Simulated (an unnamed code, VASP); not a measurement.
## Two plane-wave programs on BN

File INCAR:

```
ALGO = Normal
EDIFF = 1E-6
EDIFFG = -0.01
ENCUT = 520
IBRION = 2
ISIF = 2
ISMEAR = 0
LASPH = T
LCHARG = F
LREAL = F
LWAVE = F
NELM = 100
NSW = 50
PREC = Accurate
SIGMA = 0.05
```

KPOINTS

```
k-points
0
Gamma
  12 12 4
```

POSCAR

```
BN
1.0
    2.7620704039      0.0000000000      0.0000000000
   -1.3810352019      2.1549757989      0.0000000000
    0.0000000000      0.0000000000      5.7807916289
B N
2 2
Direct
    0.3333333333      0.6666666667      0.2500000000
    0.6666666667      0.3333333333      0.7500000000
    0.3333333333      0.6666666667      0.7500000000
    0.6666666667      0.3333333333      0.2500000000
```

Input for the unnamed code:

```yaml
crystal:
  lattice:
    - [2.7620704039, 0.0, 0.0]
    - [-1.3810352019, 2.1549757989, 0.0]
    - [0.0, 0.0, 5.7807916289]
  atoms:
    - { symbol: B, position: [0.3333333333, 0.6666666667, 0.25] }
    - { symbol: B, position: [0.6666666667, 0.3333333333, 0.75] }
    - { symbol: "N", position: [0.3333333333, 0.6666666667, 0.75] }
    - { symbol: "N", position: [0.6666666667, 0.3333333333, 0.25] }
basis:
  ecutwfc: 520.0
kpoints:
  mp_grid: { grid: [12, 12, 4] }
hamiltonian:
  xc: lda
  pseudopotentials: { kind: paw, paw: { folder: soft_1 } }
scf:
  occupations: { method: gaussian, width: 0.05 }
output:
  forces: true
  stress: true
  eigenvalues: true
relax:
  adjacent_minimum: "off"
  f_tol: 0.01
  max_steps: 30
```

Change from the starting cell: normal strain along x +0.1100, normal strain along z -0.1100.

Alike in both runs: task relaxation of the atoms; functional LDA; k mesh 12 × 12 × 4; occupations gaussian, width 0.05 eV; no spin polarisation.

```csv
,VASP,unnamed code
version,VASP 6.6.1,unnamed code
potentials or method,"VASP PAW LDA potentials, release 64 (B, N)","scalar-relativistic, plane waves, PAW"
plane-wave cutoff (eV),520,520
valence electrons in the cell,16,16
```

|  | VASP | unnamed code | unnamed code less VASP |
| --- | --- | --- | --- |
| gap on the k mesh at the Fermi level, each at its own relaxed structure (eV) | 3.28 | 3.28 | +0.005 |

The unnamed code warns that its potentials were made for another functional, while VASP's fit it. LDA's correlation is that of Perdew and Zunger in VASP and of Perdew and Wang (1992) in the unnamed code. The unnamed code's warnings: stress scf threshold loose.

Cost of the runs:

|  | unnamed code | VASP |
| --- | --- | --- |
| wall time | 9.8 s | not given |
| run on | 1 thread | 1 core |
| processor | Intel Xeon 6975P-C (Granite Rapids) | virtual AMD Turin |
| launch command | `dft run input.yaml --threads 1 --pin off --max-ram 2048MiB --backend cpu --events-out ev --progress --plain --runs-dir out` | `mpirun -np 1 vasp_std > vasp.out` |

Each time is that of a single run on a host shared with other jobs, which can slow it. The unnamed code's time covers its whole relaxation, of 5 steps. The unnamed code was a development build.
